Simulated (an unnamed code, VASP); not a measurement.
Ca2Ta: VASP beside the unnamed code

```xyz
6
Lattice="0.0000 4.1935 4.1935 4.1935 0.0000 4.1935 4.1935 4.1935 0.0000" Properties=species:S:1:pos:R:3 pbc="T T T"
Ca    5.2419    5.2419    5.2419
Ca    5.2419    3.1451    3.1451
Ca    3.1451    3.1451    5.2419
Ca    3.1451    5.2419    3.1451
Ta    0.0000    0.0000    0.0000
Ta    2.0968    2.0968    2.0968
```

Alike in both runs: task single point; functional PBE; k mesh 4 × 4 × 4; occupations gaussian, width 0.1 eV; no spin polarisation.

```csv
,VASP,unnamed code
version,VASP 6.6.1,unnamed code
potentials or method,"VASP PAW PBE potentials, release 64 (Ca_sv, Ta_pv)","scalar-relativistic, plane waves, PAW"
plane-wave cutoff (eV),520,420
valence electrons in the cell,62,66
```

VASP gave:

- gap on the k mesh at the Fermi level (eV): none
- pressure (GPa): 4.8

What did the unnamed code give for the same quantities?

gap on the k mesh at the Fermi level (eV): none; pressure (GPa): 4.7.

A gap of «none» marks a metal or a gap that the smearing closes. VASP's potentials hold 62 valence electrons a cell and the unnamed code's 66, so a difference there can come from the potentials and not from the codes.

Spin-orbit coupling is off throughout.

Cost of the runs:

- unnamed code: 4 s of wall time on 1 thread of an Arm Neoverse V1, started by `dft run input.yaml --threads 1 --pin off --max-ram 2560MiB --backend cpu --events-out ev --progress --plain --runs-dir out`.

Each time is that of a single run on a host shared with other jobs, which can slow it. A time includes anything else that the run computed. The unnamed code was a development build.
